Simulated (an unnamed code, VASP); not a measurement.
**CO2 in VASP and in the unnamed code**

The input INCAR:

```
PREC = Accurate ; ENCUT = 520
EDIFF = 1E-8 ; ISMEAR = -1
SIGMA = 0.02 ; LREAL = F
LASPH = T ; NELM = 60
ALGO = Normal ; ISIF = 2
LWAVE = F ; LCHARG = F
GGA = PE ; LEFG = T
NBANDS = 44
```

KPOINTS

```
regular mesh
0
Gamma
  5 4 4
```

The input POSCAR:

```
CO2
1.0
    4.7845453300      0.0000000000      0.0000000000
    0.0000000000      6.3155396400      0.0000000000
    0.0000000000      0.0000000000      5.6788908400
C O
4 8
Direct
    0.5000000000      0.8529985200      0.7500000000
    0.0000000000      0.3529985200      0.7500000000
    0.0000000000      0.6470014800      0.2500000000
    0.5000000000      0.1470014800      0.2500000000
    0.7009711200      0.1463284600      0.1335830200
    0.2990288800      0.1463284600      0.3664169800
    0.7990288800      0.6463284600      0.1335830200
    0.2009711200      0.3536715400      0.8664169800
    0.2009711200      0.6463284600      0.3664169800
    0.7990288800      0.3536715400      0.6335830200
    0.7009711200      0.8536715400      0.6335830200
    0.2990288800      0.8536715400      0.8664169800
```

Input for the unnamed code:

```yaml
crystal:
  lattice:
    - [4.78454533, 0.0, 0.0]
    - [0.0, 6.31553964, 0.0]
    - [0.0, 0.0, 5.67889084]
  atoms:
    - { symbol: C, position: [0.5, 0.85299852, 0.75] }
    - { symbol: C, position: [0.0, 0.35299852, 0.75] }
    - { symbol: C, position: [0.0, 0.64700148, 0.25] }
    - { symbol: C, position: [0.5, 0.14700148, 0.25] }
    - { symbol: O, position: [0.70097112, 0.14632846, 0.13358302] }
    - { symbol: O, position: [0.29902888, 0.14632846, 0.36641698] }
    - { symbol: O, position: [0.79902888, 0.64632846, 0.13358302] }
    - { symbol: O, position: [0.20097112, 0.35367154, 0.86641698] }
    - { symbol: O, position: [0.20097112, 0.64632846, 0.36641698] }
    - { symbol: O, position: [0.79902888, 0.35367154, 0.63358302] }
    - { symbol: O, position: [0.70097112, 0.85367154, 0.63358302] }
    - { symbol: O, position: [0.29902888, 0.85367154, 0.86641698] }
kpoints:
  mp_grid: { grid: [5, 4, 4] }
scf:
  occupations: { method: fermi_dirac, width: 0.02 }
hamiltonian:
  xc: pbe
  pseudopotentials: { kind: paw }
output:
  forces: true
  stress: true
  populations: true
  efg: { quadrupole_moments_barn: { O: -0.02558 }, contact_densities: true }
```

Alike in both runs: task electric field gradients; functional PBE; k mesh 5 × 4 × 4; occupations fermi-dirac, width 0.02 eV; no spin polarisation.

```csv
,VASP,unnamed code
version,VASP 6.6.1,unnamed code
potentials or method,"VASP PAW PBE potentials, release 64 (C, O)","plane-wave PAW, scalar-relativistic"
plane-wave cutoff (eV),520,420
valence electrons in the cell,64,64
```

|  | VASP | unnamed code | unnamed code less VASP |
| --- | --- | --- | --- |
| gap on the k mesh at the Fermi level (eV) | 6.66 | 6.68 | +0.022 |
| pressure (GPa) | 4.0 | 2.4 | -1.57 |
| traceless stress, the component that is largest in VASP (GPa) | -2.35 | -0.51 | +1.846 |
| rms of the force components (eV/Å) | 0.372 | 0.070 | -0.3017 |
| size of Vzz on the site where it differs most (V/Å²) | 49.9 | 29.2 | -20.70 |

Atom by atom the forces differ by 0.303 eV/Å (rms over components). With one functional, cell and mesh, what is left measures potentials, basis and numerics.

Noted on VASP's run: the standard files for N, O and F lose accuracy on very short bonds.

How long it took:

|  | VASP | unnamed code |
| --- | --- | --- |
| wall time | not given | 12 s |
| run on | 1 core | 1 thread |
| processor | Intel Xeon 6975P-C (Granite Rapids) | Arm Neoverse V2 |
| launch command | `mpirun -np 1 vasp_std > vasp.out` | `dft run input.yaml --threads 1 --pin off --max-ram 2560MiB --backend cpu --events-out ev --progress --plain --runs-dir out` |

Each run was timed once on a host shared with other jobs, which can slow it. A run may also have computed things that aren't shown. The unnamed code was a development build. These times show the scale of the cost.
